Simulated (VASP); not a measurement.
# B15As16 (a cell with a defect) (vacancy hop of B) in VASP: further runs

Runs on B15As16 (a cell with a defect) (vacancy hop of B). Level: PBE. Tasks: single point.

Everything below comes from runs of VASP 6.6.1. Logs are shortened: lines on timing, memory, paths and dates and some standing lists are left out, and cuts for length are marked.

## 1. The cell of the first run

The cell holds a defect, 31 atoms: a = 8.330 Å, b = 8.330 Å, c = 8.330 Å, α = 109.47°, β = 109.47°, γ = 109.47°.

## 2. Single point, PBE

Input file INCAR:

```
SYSTEM = B15As16
PREC = Accurate ; ENCUT = 420
EDIFF = 1E-6 ; ISMEAR = -1
SIGMA = 0.01 ; LREAL = Auto
LASPH = .True. ; NELM = 120
ALGO = Normal ; ISIF = 2
LWAVE = .False. ; LCHARG = .False.
GGA = PE ; NBANDS = 84
NELECT = 128.0 ; GGA_COMPAT = .False.
```

Input file KPOINTS:

```
regular mesh
0
Gamma
  1 1 1
  0 0 0
```

Input file POSCAR:

```
B15As16
1.0
   -4.8093418000      4.8093418000     -4.8093418000
    4.8093418000      4.8093418000      4.8093418000
    4.8093418000     -4.8093418000     -4.8093418000
B As
15 16
Direct
   -0.0083978228      0.0024734154      0.7469056369
    0.2689330586      0.4279698939      0.7032776294
   -0.0121766143      0.4988816765      0.2525838359
   -0.0072442345      0.7475720482     -0.0043826163
    0.2535480011     -0.0060045639      0.4916514771
    0.2537569694      0.2457266606      0.2465155419
    0.2492032278      0.5073999939      0.0238303919
    0.2493701945      0.7634780709      0.7524596193
    0.4899696462     -0.0033891332      0.2444523698
    0.5038368244      0.2555558642     -0.0079938174
    0.5069311148      0.7477214450      0.5101835349
    0.7478088790      0.0037428199      0.0009344314
    0.7557212923      0.2454792255      0.7400963891
    0.7541277270      0.4970652117      0.4916409767
    0.7432268590      0.7500415130      0.2435896737
   -0.0072386205     -0.0059096444     -0.0051833496
    0.0266400280      0.2622476323      0.7535761962
    0.0156163781      0.4951061079      0.5077251943
   -0.0080318683      0.7454962964      0.2413684758
    0.2450964288      0.0077486695      0.7450764884
    0.3125942307      0.2537086260      0.5052084258
    0.2448598060      0.5004343838      0.2658225498
    0.2418506624      0.7441404976     -0.0069686251
    0.5052520908     -0.0113717224      0.4934857198
    0.5063678360      0.2472758330      0.2382968497
    0.4838375181      0.4936747270     -0.0068540564
    0.4933725027      0.7453781929      0.7510847950
    0.7500186408      0.0073194008      0.2547640719
    0.7527877307      0.2494435933     -0.0075469787
    0.7295652183      0.4825699849      0.7291817978
    0.7496549736      0.7452227662      0.4948051311
```

Potentials or basis: VASP PAW PBE potentials, release 64 (B, As).

Launch:

```
> cat potpaw_PBE.64/B/POTCAR potpaw_PBE.64/As/POTCAR > POTCAR
> mpirun -np 1 vasp_gam > vasp.out
```

OUTCAR:

```text
SYSTEM = B15As16
   PREC = Accurate
   ENCUT = 420
   EDIFF = 1E-6
   ISMEAR = -1
   LREAL = Auto
   LASPH = .True.
   NELM = 120
   ISIF = 2
   GGA = PE
   NELECT = 128.0

 ion  position               nearest neighbor table
   1  0.992  0.002  0.747-  17 2.06  16 2.09  31 2.09  20 2.10
   2  0.269  0.428  0.703-  21 2.03  26 2.22  17 2.29  27 2.48
   3  0.988  0.499  0.253-  18 2.07  29 2.07  19 2.08  22 2.10
   4  0.993  0.748  0.996-  19 2.06  16 2.06  23 2.09  30 2.21
   5  0.254  0.994  0.492-  21 2.01  20 2.10  24 2.11  19 2.11
   6  0.254  0.246  0.247-  21 2.02  22 2.10  16 2.12  25 2.12
[... 9 lines left out ...]
  16  0.993  0.994  0.995-   4 2.06  12 2.09   1 2.09   6 2.12
  17  0.027  0.262  0.754-   1 2.06   7 2.07  13 2.18   2 2.29
  18  0.016  0.495  0.508-   3 2.07   8 2.09  14 2.14
  19  0.992  0.745  0.241-   4 2.06   3 2.08  15 2.09   5 2.11
  20  0.245  0.008  0.745-   8 2.07  10 2.09   5 2.10   1 2.10
  21  0.313  0.254  0.505-   5 2.01   6 2.02   2 2.03  30 2.84
  22  0.245  0.500  0.266-   7 2.05  11 2.10   6 2.10   3 2.10
  23  0.242  0.744  0.993-   8 2.08   9 2.09   7 2.09   4 2.09
  24  0.505  0.989  0.493-   9 2.06  11 2.06  13 2.09   5 2.11
  25  0.506  0.247  0.238-   9 2.07  10 2.07  14 2.09   6 2.12
  26  0.484  0.494  0.993-  10 2.04   7 2.09  15 2.13   2 2.22
  27  0.493  0.745  0.751-  11 2.05   8 2.09  12 2.12   2 2.48
  28  0.750  0.007  0.255-  15 2.09  12 2.10   9 2.11
  29  0.753  0.249  0.992-  12 2.06   3 2.07  10 2.09  13 2.10
  30  0.730  0.483  0.729-  13 2.09  14 2.09   4 2.21  21 2.84
  31  0.750  0.745  0.495-  14 2.07  11 2.07   1 2.09  15 2.09

  LATTYP: Found a body centered cubic cell.
 ALAT       =     9.6186836000

  Lattice vectors:

 A1 = (  -4.8093418000,   4.8093418000,  -4.8093418000)
 A2 = (   4.8093418000,   4.8093418000,   4.8093418000)
 A3 = (   4.8093418000,  -4.8093418000,  -4.8093418000)

Analysis of symmetry for initial positions (statically):
=====================================================================
 Subroutine PRICEL returns:
 Original cell was already a primitive cell.

 Routine SETGRP: Setting up the symmetry group for a
 body centered cubic supercell.

 Subroutine GETGRP returns: Found  1 space group operations
 (whereof  1 operations were pure point group operations)
 out of a pool of 48 trial point group operations.

The static configuration has the point symmetry C_1 .

Analysis of symmetry for dynamics (positions and initial velocities):
=====================================================================
 Subroutine PRICEL returns:
 Original cell was already a primitive cell.

 Routine SETGRP: Setting up the symmetry group for a
 body centered cubic supercell.

 Subroutine GETGRP returns: Found  1 space group operations
 (whereof  1 operations were pure point group operations)
 out of a pool of 48 trial point group operations.

The dynamic configuration has the point symmetry C_1 .

 Subroutine INISYM returns: Found  1 space group operations
 (whereof  1 operations are pure point group operations),
 and found     1 'primitive' translations

----------------------------------------------------------------------------------------

                                     Primitive cell

  volume of cell :     444.9559

  direct lattice vectors                    reciprocal lattice vectors
    -4.809341800  4.809341800 -4.809341800     0.000000000  0.103964330 -0.103964330
     4.809341800  4.809341800  4.809341800     0.103964330  0.103964330  0.000000000
     4.809341800 -4.809341800 -4.809341800     0.103964330  0.000000000 -0.103964330

  length of vectors
     8.330024349  8.330024349  8.330024349     0.147027766  0.147027766  0.147027766

  position of ions in fractional coordinates (direct lattice)
     0.991602177  0.002473415  0.746905637
     0.268933059  0.427969894  0.703277629
     0.987823386  0.498881676  0.252583836
     0.992755766  0.747572048  0.995617384
     0.253548001  0.993995436  0.491651477
     0.253756969  0.245726661  0.246515542
[... 23 lines left out ...]
     0.729565218  0.482569985  0.729181798
     0.749654974  0.745222766  0.494805131

  ion indices of the primitive-cell ions
   primitive index   ion index
                 1           1
                 2           2
                 3           3
                 4           4
                 5           5
                 6           6
[... 23 lines left out ...]
                30          30
                31          31

----------------------------------------------------------------------------------------

 KPOINTS: regular mesh

Automatic generation of k-mesh.
 Grid dimensions read from file:
 generate k-points for:    1    1    1

 Generating k-lattice:

  Cartesian coordinates                     Fractional coordinates (reciprocal lattice)
     0.000000000  0.103964330 -0.103964330     1.000000000  0.000000000  0.000000000
     0.103964330  0.103964330  0.000000000     0.000000000  1.000000000  0.000000000
     0.103964330  0.000000000 -0.103964330     0.000000000  0.000000000  1.000000000

  Length of vectors
     0.147027766  0.147027766  0.147027766

  Shift w.r.t. Gamma in fractional coordinates (k-lattice)
     0.000000000  0.000000000  0.000000000

 Subroutine IBZKPT returns following result:
 ===========================================

 Found      1 irreducible k-points:

 Following reciprocal coordinates:
            Coordinates               Weight
  0.000000  0.000000  0.000000      1.000000
   k-points           NKPTS =      1   k-points in BZ     NKDIM =      1   number of bands    NBANDS=     84
   number of dos      NEDOS =    301   number of ions     NIONS =     31
   total plane-waves  NPLWV = 175616
   dimension x,y,z NGX =    56 NGY =   56 NGZ =   56
   dimension x,y,z NGXF=   112 NGYF=  112 NGZF=  112
   ions per type =              15  16
   NGX,Y,Z   is equivalent  to a cutoff of  11.18, 11.18, 11.18 a.u.
   NGXF,Y,Z  is equivalent  to a cutoff of  22.35, 22.35, 22.35 a.u.
 SYSTEM =  B15As16
   PREC   = accura    normal or accurate (medium, high low for compatibility)
   ISTART =      0    job   : 0-new  1-cont  2-samecut
   ICHARG =      2    charge: 1-file 2-atom 10-const
   ISPIN  =      1    spin polarized calculation?
   LNONCOLLINEAR =      F non collinear calculations
   LSORBIT =      F    spin-orbit coupling
   LASPH  =      T    aspherical Exc in radial PAW
   ENCUT  =  420.0 eV  30.87 Ry    5.56 a.u.  13.92 13.92 13.92*2*pi/ulx,y,z
   NELM   =    120;   NELMIN=  2; NELMDL= -5     # of ELM steps
   EDIFF  = 0.1E-05   stopping-criterion for ELM
   LREAL  =      T    real-space projection
   EDIFFG = 0.1E-04   stopping-criterion for IOM
   NSW    =      0    number of steps for IOM
   IBRION =     -1    ionic relax: 0-MD 1-quasi-New 2-CG
   NFREE  =      0    steps in history (QN), initial steepest desc. (CG)
   ISIF   =      2    stress and relaxation
   ISYM   =      2    0-nonsym 1-usesym 2-fastsym
   POTIM  = 0.5000    time-step for ionic-motion
   TEBEG  =    0.0;   TEEND  =   0.0 temperature during run
   PSTRESS=    0.0 pullay stress
   NELECT =     128.0000    total number of electrons
   NUPDOWN=      -1.0000    fix difference up-down
   EMIN   =  10.00;   EMAX   =-10.00  energy-range for DOS
   EFERMI =   0.00;   METHOD = LEGACY
   ISMEAR =    -1;   SIGMA  =   0.01  broadening in eV -4-tet -1-fermi 0-gaus
   EFERMI_NEDOS =   21; number of points for ismear=-14 and -15
   IALGO  =     38    algorithm
   IMIX   =      4    mixing-type and parameters
     AMIX     =   0.40;   BMIX     =  1.00
     AMIX_MAG =   1.60;   BMIX_MAG =  1.00
  volume/ion in A,a.u.               =      14.35        96.86
  Fermi-wavevector in a.u.,A,eV,Ry     =   1.080702  2.042230 15.890465  1.167916
  Thomas-Fermi vector in A             =   2.216699
   LORBIT       =      0    0 simple, 1 ext, 2 COOP (PROOUT), +10 PAW based schemes
   GGA     = PE    functional components
   LHFCALC =     F    Hartree Fock is set to
   AEXX    =    0.0000 exact exchange contribution
   IVDW    =     0    specifies the selected vdW correction
   LEPSILON=     F    determine dielectric tensor
   LRPA    =     F    only Hartree local field effects (RPA)
 non-spin polarized calculation
  energy-cutoff  :      420.00
  volume of cell :      444.96
 maximum number of plane-waves:      4343
 NGX is ok and might be reduce to    54
   NGX = 27   NGY = 27   NGZ = 27

 number of electron     128.0000000 magnetization

 Free energy of the ion-electron system (eV)
  ---------------------------------------------------
  ext. energy  EPLUGINS =         0.00000000
  ---------------------------------------------------
  free energy    TOTEN  =      -149.02202251 eV

  energy without entropy =     -149.02202251  energy(sigma->0) =     -149.02202251

 E-fermi :   6.6453     XC(G=0): -10.5361

 val. band max:        6.4214881406   @ k =   0.0000   0.0000   0.0000
 cond. band min:       6.8692453349   @ k =   0.0000   0.0000   0.0000
 fundamental gap:      0.4477571944
 Fermi energy:         6.6453243163

 k-point     1 :       0.0000    0.0000    0.0000
  band No.  band energies     occupation
      1      -9.4969      2.00000
      2      -7.4120      2.00000
      3      -7.3297      2.00000
      4      -7.2720      2.00000
      5      -7.2097      2.00000
      6      -7.1905      2.00000
[... 68 lines left out ...]
     75       8.8863      0.00000
     76       8.9801      0.00000
 [bands above 76 left out]

------------------------ aborting loop because EDIFF is reached ----------------------------------------

  FORCE on cell =-STRESS in cart. coord.  units (eV):
  Direction    XX          YY          ZZ          XY          YZ          ZX
  --------------------------------------------------------------------------------------
  -------------------------------------------------------------------------------------
  Total       39.4471635     31.0974026     31.2191531     -0.2130337     10.7282182      2.7594823
  in kB      142.0395999    111.9741507    112.4125445     -0.7670824     38.6296931      9.9362217
  external PRESSURE =     122.1420984 kB  Pullay stress =       0.0000000 kB

 VOLUME and BASIS-vectors are now :
 -----------------------------------------------------------------------------
  energy-cutoff  :      420.00
  volume of cell :      444.96
      direct lattice vectors                 reciprocal lattice vectors
    -4.809341800  4.809341800 -4.809341800     0.000000000  0.103964330 -0.103964330
     4.809341800  4.809341800  4.809341800     0.103964330  0.103964330  0.000000000
     4.809341800 -4.809341800 -4.809341800     0.103964330  0.000000000 -0.103964330

 POSITION                                       TOTAL-FORCE (eV/Angst)
 -----------------------------------------------------------------------------------
     -1.16493      1.18872     -8.34918         0.002360     -0.020503      0.004913
      4.14716     -0.03066     -2.61744         0.038922     -0.012965      0.004215
     -1.13673      5.93531     -3.56625        -0.004940      0.009991      0.050326
      3.60909      3.58157     -5.96744        -0.029297     -0.015505      0.029960
      5.92558      3.63534      1.19654         0.001283     -0.022242     -0.012129
      1.14696      1.21661     -1.22420        -0.009228      0.004717      0.028054
[... 23 lines left out ...]
      2.31900      2.32269     -4.69477         0.017440      0.010663     -0.001828
      2.35837      4.80969     -2.40100         0.010408      0.005818     -0.000207
 -----------------------------------------------------------------------------------
    total drift:                               -0.013552      0.014159     -0.005482

  FREE ENERGIE OF THE ION-ELECTRON SYSTEM (eV)
  ---------------------------------------------------
  free  energy   TOTEN  =      -149.0220225110 eV

  energy  without entropy=     -149.0220225109  energy(sigma->0) =     -149.02202251
```

It took 68 s on 1 thread of Intel Xeon Platinum 8488C (Sapphire Rapids), shared host; peak memory 0.38 GiB.

Results:

| Quantity | Value |
| --- | --- |
| Free energy | -149.0220 eV |
| Largest force | 0.075 eV/Å |

Forces on the atoms (eV/Å):
```
B    0.002 -0.021  0.005
B    0.039 -0.013  0.004
B   -0.005  0.010  0.050
B   -0.029 -0.016  0.030
B    0.001 -0.022 -0.012
B   -0.009  0.005  0.028
B    0.020  0.007  0.011
B    0.004 -0.025  0.000
B    0.003 -0.011  0.014
B   -0.020  0.001  0.002
B   -0.015 -0.002 -0.015
B   -0.001  0.003  0.028
B   -0.014 -0.001 -0.001
B    0.017 -0.012  0.016
B   -0.012 -0.014  0.005
As   0.016  0.005 -0.010
As  -0.036  0.022  0.019
As  -0.043 -0.023 -0.057
As   0.009 -0.002 -0.027
As   0.019  0.015  0.021
As   0.020  0.004 -0.004
As   0.007 -0.013 -0.019
As  -0.008  0.031 -0.030
As  -0.005 -0.005  0.004
As   0.000  0.005  0.006
As   0.001  0.018  0.018
As   0.001  0.012 -0.034
As   0.010  0.022 -0.032
As   0.000  0.003 -0.016
As   0.017  0.011 -0.002
As   0.010  0.006  0.000
```

Levels at points of the mesh, in eV from the Fermi level:
| k point | band 62 | band 63 | band 64 | band 65 | band 66 | band 67 |
| --- | --- | --- | --- | --- | --- | --- |
| (0.00, 0.00, 0.00) | -1.12 | -0.85 | -0.22 | 0.22 | 0.46 | 0.63 |

Caveat: the k points lie up to 0.92 Å⁻¹ apart; the cell carries a net charge on a neutralising background, which shifts energy and pressure; the cell is charged against a uniform background, so pressure and absolute levels hang on convention.

## 3. Single point, PBE, collinear spin

Input file INCAR:

```
SYSTEM = B15As16
  PREC = Accurate
  ENCUT = 420
  EDIFF = 1E-6
  ISMEAR = -1
  SIGMA = 0.01
  LREAL = Auto
  LASPH = .TRUE.
  NELM = 200
  ALGO = Normal
  ISIF = 2
  LWAVE = .FALSE.
  LCHARG = .FALSE.
  ISPIN = 2
  MAGMOM = 0 0.05 0 0 0.02 0.02 0.03 0.02 0 0 0 0.03 0.03 0.03 0.03 0.01 0.03 0.02 0.01 0.01 0 0.01 0 0.01 0.01 0.03 0.02 0.02 0 0.02 0
  LORBIT = 11
  NUPDOWN = 1.0
  GGA = PE
  NBANDS = 88
  NELECT = 127.0
  GGA_COMPAT = .FALSE.
```

Input file KPOINTS:

```
regular mesh
0
G
  1 1 1
  0 0 0
```

Input file POSCAR:

```
B15As16
1.0
   -4.8093418000      4.8093418000     -4.8093418000
    4.8093418000      4.8093418000      4.8093418000
    4.8093418000     -4.8093418000     -4.8093418000
B As
15 16
Direct
   -0.0132992211      0.0024766383      0.7461009529
    0.2686068185      0.4485683467      0.6782825251
   -0.0112070429      0.4957843712      0.2502822736
   -0.0105514439      0.7452806744     -0.0049083640
    0.2511845800     -0.0060998992      0.4946358772
    0.2509868398      0.2418646976      0.2410960893
    0.2469079033      0.5034876082      0.0169887073
    0.2465733461      0.7735831959      0.7546852877
    0.4917305940     -0.0038948157      0.2461592561
    0.5033404987      0.2600575197     -0.0049160573
    0.5025667961      0.7431130181      0.5059534342
    0.7431963975     -0.0053173596      0.0028636975
    0.7510033909      0.2433058511      0.7438737251
    0.7536116481      0.4906171360      0.4961576031
    0.7454037681      0.7525326023      0.2492873349
   -0.0111529815     -0.0084580181     -0.0070090672
    0.0159286870      0.2614224674      0.7497765079
    0.0240166960      0.5042103682      0.5117655601
   -0.0100178989      0.7440778071      0.2422919910
    0.2430698521      0.0153551157      0.7485151087
    0.3081890541      0.2501749824      0.4987161653
    0.2437478035      0.4951237818      0.2603358322
    0.2402359924      0.7435088103     -0.0069506393
    0.5043146445     -0.0111064055      0.4960516635
    0.5047129318      0.2457319627      0.2389314480
    0.4853327331      0.5003393604     -0.0081539224
    0.4804591971      0.7418770901      0.7445010459
    0.7527347089      0.0075065365      0.2595548522
    0.7466119376      0.2429855370     -0.0081633832
    0.7284950094      0.4799473807      0.7319536948
    0.7496374036      0.7408122875      0.4955033556
```

Potentials or basis: VASP PAW PBE potentials, release 64 (B, As).

Launch:

```
> cat potpaw_PBE.64/B/POTCAR potpaw_PBE.64/As/POTCAR > POTCAR
> mpirun -np 1 vasp_gam > vasp.out
```

Run time: 2.5 min. Hardware: 1 thread of Intel Xeon Platinum 8488C (Sapphire Rapids), shared host; peak memory 0.53 GiB.

The run converged. Its results:

| Property | Result |
| --- | --- |
| Free energy | -155.5251 eV |
| Largest force | 0.054 eV/Å |
| Net moment | 1.00 μB per cell |
| Site moments | B +0.00, +0.05, -0.00, +0.02, +0.03; As +0.01, +0.04, +0.03, +0.00, +0.02 μB |
| Valence electrons inside the program's atomic spheres | B 1.83, 1.67, 1.81, 1.85, 1.86, 1.82, 1.84, 1.80; As 2.92, 2.87, 2.95, 2.93, 2.94, 2.90, 2.88, 2.89, 2.91, 2.85 |

Forces in eV/Å, atoms in the order of the input:
```
B   -0.001 -0.012  0.000
B    0.028  0.008 -0.022
B   -0.002  0.001  0.015
B   -0.016 -0.005  0.006
B   -0.017 -0.020 -0.010
B   -0.019  0.009  0.020
B    0.007  0.007  0.001
B    0.011 -0.002 -0.005
B   -0.003 -0.006  0.006
B   -0.007  0.007 -0.005
B   -0.010  0.006 -0.004
B   -0.009 -0.002  0.005
B   -0.004  0.001 -0.009
B   -0.008  0.009 -0.007
B   -0.008 -0.007  0.001
As   0.005  0.007  0.001
As  -0.018  0.025  0.044
As  -0.024 -0.041 -0.005
As   0.003  0.002 -0.005
As   0.014  0.008  0.011
As   0.019 -0.006 -0.007
As   0.016 -0.014 -0.009
As  -0.009  0.005  0.000
As  -0.002 -0.003  0.002
As  -0.002 -0.002  0.003
As  -0.008  0.034  0.018
As   0.003 -0.009 -0.028
As   0.025  0.019 -0.021
As   0.005 -0.004 -0.003
As   0.030 -0.016  0.012
As   0.002  0.000 -0.003
```

Caveat: the k points lie up to 0.92 Å⁻¹ apart; the cell carries a net charge on a neutralising background, which shifts energy and pressure; the cell is charged against a uniform background, so pressure and absolute levels hang on convention; the total moment is fixed, so each spin has its own Fermi level.
